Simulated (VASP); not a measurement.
# BeH2 (P4_2cm) in VASP: single point with PBE

Aim: the single point of BeH2 with PBE.

Program: VASP 6.6.1. These are calculated values, not measurements. Logs are shortened: lines on timing, memory, paths and dates and some standing lists are left out, and cuts for length are marked.

## Step 1: The cell of the first run

It takes space group P4_2cm (No. 101, tetragonal). The conventional cell has a = 6.485 Å, b = 6.485 Å, c = 4.380 Å, α = 90.00°, β = 90.00°, γ = 90.00°. Within 1.3 Å of Be (site symmetry 1) lie 3 H at 1.00 to 1.29 Å. H (site symmetry 2) has 2 Be at 1.29 Å and 2 H at 1.66 Å within 1.7 Å. Within 1.3 Å of H (site symmetry 1) lie 1 Be at 1.00 Å. Within 1.5 Å of H (site symmetry m) lie 2 Be at 1.13 Å.

## Step 2: Single point, PBE

The input, INCAR:

```
PREC     = Accurate       # precision mode
ENCUT    = 520            # plane-wave cutoff, eV
EDIFF    = 1E-7           # SCF threshold, eV
ISMEAR   = 0              # smearing method
SIGMA    = 0.1            # smearing width, eV
LREAL    = Auto         
LASPH    = True           # aspherical terms in the spheres
NELM     = 80             # most SCF steps
ALGO     = Normal         # electronic algorithm
ISIF     = 2              # what is computed and relaxed
LWAVE    = False          # write WAVECAR
LCHARG   = False          # write CHGCAR
GGA      = PE             # functional
NBANDS   = 34             # bands
```

The input, KPOINTS:

```
regular mesh
0
Gamma
  4 4 4
```

The input, POSCAR:

```
BeH2
1.0
    6.4846970300      0.0000000000      0.0000000000
    0.0000000000      6.4846970300      0.0000000000
    0.0000000000      0.0000000000      4.3796957700
Be H
8 16
Direct
    0.3138119800      0.9311950100      0.5000000000
    0.6861880200      0.9311950100      0.0000000000
    0.6861880200      0.0688049900      0.5000000000
    0.9311950100      0.6861880200      0.0000000000
    0.9311950100      0.3138119800      0.5000000000
    0.3138119800      0.0688049900      0.0000000000
    0.0688049900      0.3138119800      0.0000000000
    0.0688049900      0.6861880200      0.5000000000
    0.5000000000      0.0000000000      0.4822043500
    0.2883928500      0.9563611400      0.2781952300
    0.2883928500      0.0436388600      0.7781952300
    0.2058580400      0.7941419600      0.5189235900
    0.7116071500      0.9563611400      0.7781952300
    0.7116071500      0.0436388600      0.2781952300
    0.7941419600      0.7941419600      0.0189235900
    0.5000000000      0.0000000000      0.9822043500
    0.7941419600      0.2058580400      0.5189235900
    0.0000000000      0.5000000000      0.9822043500
    0.9563611400      0.7116071500      0.7781952300
    0.0436388600      0.7116071500      0.2781952300
    0.9563611400      0.2883928500      0.2781952300
    0.0436388600      0.2883928500      0.7781952300
    0.0000000000      0.5000000000      0.4822043500
    0.2058580400      0.2058580400      0.0189235900
```

Potentials or basis: VASP PAW PBE potentials, release 64 (Be, H).

On the command line:

```bash
$ cat potpaw_PBE.64/Be/POTCAR potpaw_PBE.64/H/POTCAR > POTCAR
$ mpirun -np 1 vasp_std > vasp.out
```

OUTCAR:

```text
PREC = Accurate
   ENCUT = 520
   EDIFF = 1E-7
   ISMEAR = 0
   LREAL = Auto
   LASPH = True
   NELM = 80
   ISIF = 2
   GGA = PE

 ion  position               nearest neighbor table
   1  0.314  0.931  0.500-  10 1.00  12 1.13   9 1.29  11 1.43   8 2.25   6 2.36   6 2.36
   2  0.686  0.931  0.000-  13 1.00  15 1.13  16 1.29  14 1.43   4 2.25   3 2.36   3 2.36
   3  0.686  0.069  0.500-  14 1.00  17 1.13   9 1.29  13 1.43   5 2.25   2 2.36   2 2.36
   4  0.931  0.686  0.000-  19 1.00  15 1.13  18 1.29  20 1.43   2 2.25   8 2.36   8 2.36
   5  0.931  0.314  0.500-  21 1.00  17 1.13  23 1.29  22 1.43   3 2.25   7 2.36   7 2.36
   6  0.314  0.069  0.000-  11 1.00  24 1.13  16 1.29  10 1.43   7 2.25   1 2.36   1 2.36
   7  0.069  0.314  0.000-  22 1.00  24 1.13  18 1.29  21 1.43   6 2.25   5 2.36   5 2.36
   8  0.069  0.686  0.500-  20 1.00  12 1.13  23 1.29  19 1.43   1 2.25   4 2.36   4 2.36
   9  0.500  0.000  0.482-   1 1.29   3 1.29
  10  0.288  0.956  0.278-   1 1.00   6 1.43
  11  0.288  0.044  0.778-   6 1.00   1 1.43
  12  0.206  0.794  0.519-   1 1.13   8 1.13
  13  0.712  0.956  0.778-   2 1.00   3 1.43
  14  0.712  0.044  0.278-   3 1.00   2 1.43
[... 8 lines left out ...]
  23  0.000  0.500  0.482-   5 1.29   8 1.29
  24  0.206  0.206  0.019-   6 1.13   7 1.13

  LATTYP: Found a simple tetragonal cell.
 ALAT       =     6.4846970300
 C/A-ratio  =     0.6753894206

  Lattice vectors:

 A1 = (   6.4846970300,   0.0000000000,   0.0000000000)
 A2 = (   0.0000000000,   6.4846970300,   0.0000000000)
 A3 = (   0.0000000000,   0.0000000000,   4.3796957700)

Analysis of symmetry for initial positions (statically):
=====================================================================
 Subroutine PRICEL returns:
 Original cell was already a primitive cell.

 Routine SETGRP: Setting up the symmetry group for a
 simple tetragonal supercell.

 Subroutine GETGRP returns: Found  8 space group operations
 (whereof  4 operations were pure point group operations)
 out of a pool of 16 trial point group operations.

The static configuration has the point symmetry C_2v.
 The point group associated with its full space group is C_4v.

Analysis of symmetry for dynamics (positions and initial velocities):
=====================================================================
 Subroutine PRICEL returns:
 Original cell was already a primitive cell.

 Routine SETGRP: Setting up the symmetry group for a
 simple tetragonal supercell.

 Subroutine GETGRP returns: Found  8 space group operations
 (whereof  4 operations were pure point group operations)
 out of a pool of 16 trial point group operations.

The dynamic configuration has the point symmetry C_2v.
 The point group associated with its full space group is C_4v.

 Subroutine INISYM returns: Found  8 space group operations
 (whereof  4 operations are pure point group operations),
 and found     1 'primitive' translations

----------------------------------------------------------------------------------------

                                     Primitive cell

  volume of cell :     184.1719

  direct lattice vectors                    reciprocal lattice vectors
     6.484697030  0.000000000  0.000000000     0.154209209  0.000000000  0.000000000
     0.000000000  6.484697030  0.000000000     0.000000000  0.154209209  0.000000000
     0.000000000  0.000000000  4.379695770     0.000000000  0.000000000  0.228326362

  length of vectors
     6.484697030  6.484697030  4.379695770     0.154209209  0.154209209  0.228326362

  position of ions in fractional coordinates (direct lattice)
     0.313811980  0.931195010  0.500000000
     0.686188020  0.931195010  0.000000000
     0.686188020  0.068804990  0.500000000
     0.931195010  0.686188020  0.000000000
     0.931195010  0.313811980  0.500000000
     0.313811980  0.068804990  0.000000000
[... 16 lines left out ...]
     0.000000000  0.500000000  0.482204350
     0.205858040  0.205858040  0.018923590

  ion indices of the primitive-cell ions
   primitive index   ion index
                 1           1
                 2           2
                 3           3
                 4           4
                 5           5
                 6           6
[... 16 lines left out ...]
                23          23
                24          24

----------------------------------------------------------------------------------------

 KPOINTS: regular mesh

Automatic generation of k-mesh.
 Grid dimensions read from file:
 generate k-points for:    4    4    4

 Generating k-lattice:

  Cartesian coordinates                     Fractional coordinates (reciprocal lattice)
     0.038552302  0.000000000  0.000000000     0.250000000  0.000000000  0.000000000
     0.000000000  0.038552302  0.000000000     0.000000000  0.250000000  0.000000000
     0.000000000  0.000000000  0.057081590     0.000000000  0.000000000  0.250000000

  Length of vectors
     0.038552302  0.038552302  0.057081590

  Shift w.r.t. Gamma in fractional coordinates (k-lattice)
     0.000000000  0.000000000  0.000000000

 Subroutine IBZKPT returns following result:
 ===========================================

 Found     18 irreducible k-points:

 Following reciprocal coordinates:
            Coordinates               Weight
  0.000000  0.000000  0.000000      1.000000
  0.250000  0.000000  0.000000      4.000000
  0.500000  0.000000  0.000000      2.000000
  0.250000  0.250000  0.000000      4.000000
  0.500000  0.250000  0.000000      4.000000
  0.500000  0.500000  0.000000      1.000000
[... 10 lines left out ...]
  0.500000  0.250000  0.500000      4.000000
  0.500000  0.500000  0.500000      1.000000
   k-points           NKPTS =     18   k-points in BZ     NKDIM =     18   number of bands    NBANDS=     34
   number of dos      NEDOS =    301   number of ions     NIONS =     24
   total plane-waves  NPLWV =  82944
   dimension x,y,z NGX =    48 NGY =   48 NGZ =   36
   dimension x,y,z NGXF=    96 NGYF=   96 NGZF=   72
   ions per type =               8  16
   NGX,Y,Z   is equivalent  to a cutoff of  12.31, 12.31, 13.66 a.u.
   NGXF,Y,Z  is equivalent  to a cutoff of  24.61, 24.61, 27.33 a.u.
 SYSTEM =  unknown system
   PREC   = accura    normal or accurate (medium, high low for compatibility)
   ISTART =      0    job   : 0-new  1-cont  2-samecut
   ICHARG =      2    charge: 1-file 2-atom 10-const
   ISPIN  =      1    spin polarized calculation?
   LNONCOLLINEAR =      F non collinear calculations
   LSORBIT =      F    spin-orbit coupling
   LASPH  =      T    aspherical Exc in radial PAW
   ENCUT  =  520.0 eV  38.22 Ry    6.18 a.u.  12.06 12.06  8.14*2*pi/ulx,y,z
   NELM   =     80;   NELMIN=  2; NELMDL= -5     # of ELM steps
   EDIFF  = 0.1E-06   stopping-criterion for ELM
   LREAL  =      T    real-space projection
   EDIFFG = 0.1E-05   stopping-criterion for IOM
   NSW    =      0    number of steps for IOM
   IBRION =     -1    ionic relax: 0-MD 1-quasi-New 2-CG
   NFREE  =      0    steps in history (QN), initial steepest desc. (CG)
   ISIF   =      2    stress and relaxation
   ISYM   =      2    0-nonsym 1-usesym 2-fastsym
   POTIM  = 0.5000    time-step for ionic-motion
   TEBEG  =    0.0;   TEEND  =   0.0 temperature during run
   PSTRESS=    0.0 pullay stress
   NELECT =      32.0000    total number of electrons
   NUPDOWN=      -1.0000    fix difference up-down
   EMIN   =  10.00;   EMAX   =-10.00  energy-range for DOS
   EFERMI =   0.00;   METHOD = LEGACY
   ISMEAR =     0;   SIGMA  =   0.10  broadening in eV -4-tet -1-fermi 0-gaus
   EFERMI_NEDOS =   21; number of points for ismear=-14 and -15
   IALGO  =     38    algorithm
   IMIX   =      4    mixing-type and parameters
     AMIX     =   0.40;   BMIX     =  1.00
     AMIX_MAG =   1.60;   BMIX_MAG =  1.00
  volume/ion in A,a.u.               =       7.67        51.79
  Fermi-wavevector in a.u.,A,eV,Ry     =   0.913518  1.726298 11.354265  0.834515
  Thomas-Fermi vector in A             =   2.038039
   LORBIT       =      0    0 simple, 1 ext, 2 COOP (PROOUT), +10 PAW based schemes
   GGA     = PE    functional components
   LHFCALC =     F    Hartree Fock is set to
   AEXX    =    0.0000 exact exchange contribution
   IVDW    =     0    specifies the selected vdW correction
   LEPSILON=     F    determine dielectric tensor
   LRPA    =     F    only Hartree local field effects (RPA)
 non-spin polarized calculation
 Gauss-broadening in eV      SIGMA  =   0.10
  energy-cutoff  :      520.00
  volume of cell :      184.17
 maximum number of plane-waves:      4985
   NGX = 25   NGY = 25   NGZ = 17

 number of electron      31.9999993 magnetization

 Free energy of the ion-electron system (eV)
  ---------------------------------------------------
  ext. energy  EPLUGINS =         0.00000000
  ---------------------------------------------------
  free energy    TOTEN  =       -58.60675010 eV

  energy without entropy =      -58.60675010  energy(sigma->0) =      -58.60675010

 E-fermi :  -0.0534     XC(G=0):  -7.2867

 val. band max:       -0.5417933033   @ k =   0.0000   0.0000   0.0000
 cond. band min:       1.1241565085   @ k =   0.5000   0.5000   0.0000
 fundamental gap:      1.6659498117
 Fermi energy:        -0.0533925788

 k-point     1 :       0.0000    0.0000    0.0000
  band No.  band energies     occupation
      1     -10.0257      2.00000
      2      -8.5633      2.00000
      3      -7.9149      2.00000
      4      -7.9149      2.00000
      5      -6.8422      2.00000
      6      -6.1750      2.00000
[... 20 lines left out ...]
     27       7.8428      0.00000
     28       8.1163      0.00000

 k-point     2 :       0.2500    0.0000    0.0000
  band No.  band energies     occupation
      1      -9.9125      2.00000
      2      -8.9516      2.00000
      3      -7.8966      2.00000
      4      -7.5898      2.00000
      5      -6.8436      2.00000
      6      -6.2218      2.00000
[... 488 lines left out ...]
 k-point    18 :       0.5000    0.5000    0.5000
  band No.  band energies     occupation
      1      -8.4227      2.00000
      2      -8.4227      2.00000
      3      -8.0127      2.00000
      4      -8.0127      2.00000
      5      -7.6421      2.00000
      6      -7.6421      2.00000
[... 20 lines left out ...]
     27       7.9919      0.00000
     28       7.9919      0.00000
 [bands above 28 left out]

------------------------ aborting loop because EDIFF is reached ----------------------------------------

  FORCE on cell =-STRESS in cart. coord.  units (eV):
  Direction    XX          YY          ZZ          XY          YZ          ZX
  --------------------------------------------------------------------------------------
  -------------------------------------------------------------------------------------
  Total       39.4677965     39.4677965     82.0004843      0.0000000      0.0000000      0.0000000
  in kB      343.3445346    343.3445346    713.3516581      0.0000000      0.0000000      0.0000000
  external PRESSURE =     466.6802425 kB  Pullay stress =       0.0000000 kB

 VOLUME and BASIS-vectors are now :
 -----------------------------------------------------------------------------
  energy-cutoff  :      520.00
  volume of cell :      184.17
      direct lattice vectors                 reciprocal lattice vectors
     6.484697030  0.000000000  0.000000000     0.154209209  0.000000000  0.000000000
     0.000000000  6.484697030  0.000000000     0.000000000  0.154209209  0.000000000
     0.000000000  0.000000000  4.379695770     0.000000000  0.000000000  0.228326362

 POSITION                                       TOTAL-FORCE (eV/Angst)
 -----------------------------------------------------------------------------------
      2.03498      6.03852      2.18985         3.116277      1.919722      9.531259
      4.44972      6.03852      0.00000        -3.116277      1.919722      9.531259
      4.44972      0.44618      2.18985        -3.116277     -1.919722      9.531259
      6.03852      4.44972      0.00000         1.919722     -3.116277      9.531259
      6.03852      2.03498      2.18985         1.919722      3.116277      9.531259
      2.03498      0.44618      0.00000         3.116277     -1.919722      9.531259
[... 16 lines left out ...]
      0.00000      3.24235      2.11191        -0.000000      0.000000      0.312168
      1.33493      1.33493      0.08288         2.045749      2.045749      1.594793
 -----------------------------------------------------------------------------------
    total drift:                               -0.000000      0.000000      0.000112

  FREE ENERGIE OF THE ION-ELECTRON SYSTEM (eV)
  ---------------------------------------------------
  free  energy   TOTEN  =       -58.6067500979 eV

  energy  without entropy=      -58.6067500979  energy(sigma->0) =      -58.60675010
```

Run time: 2.6 min. Hardware: 1 thread of Intel Xeon Platinum 8488C (Sapphire Rapids), shared host; peak memory 0.3 GiB.

What came out:

- Free energy: -58.6068 eV
- Pressure: 46.7 GPa
- Largest force: 11.132 eV/Å
- Band gap on the k mesh: 1.67 eV, indirect (least direct gap 1.78 eV)

Forces on the atoms (eV/Å):
```
Be    3.116   1.920   9.531
Be   -3.116   1.920   9.531
Be   -3.116  -1.920   9.531
Be    1.920  -3.116   9.531
Be    1.920   3.116   9.531
Be    3.116  -1.920   9.531
Be   -1.920   3.116   9.531
Be   -1.920  -3.116   9.531
H     0.000   0.000   0.312
H    -2.844   2.429 -10.485
H    -2.844  -2.429 -10.485
H     2.046  -2.046   1.595
H     2.844   2.429 -10.485
H     2.844  -2.429 -10.485
H    -2.046  -2.046   1.595
H     0.000   0.000   0.312
H    -2.046   2.046   1.595
H     0.000   0.000   0.312
H     2.429   2.844 -10.485
H    -2.429   2.844 -10.485
H     2.429  -2.844 -10.485
H    -2.429  -2.844 -10.485
H     0.000   0.000   0.312
H     2.046   2.046   1.595
```

Stress tensor (GPa, compression positive):
```
34.33  0.00  0.00
 0.00 34.33  0.00
 0.00  0.00 71.34
```

Caveat: forces of over 1 eV/Å act on the atoms, so gaps and moduli don't describe the material at rest.
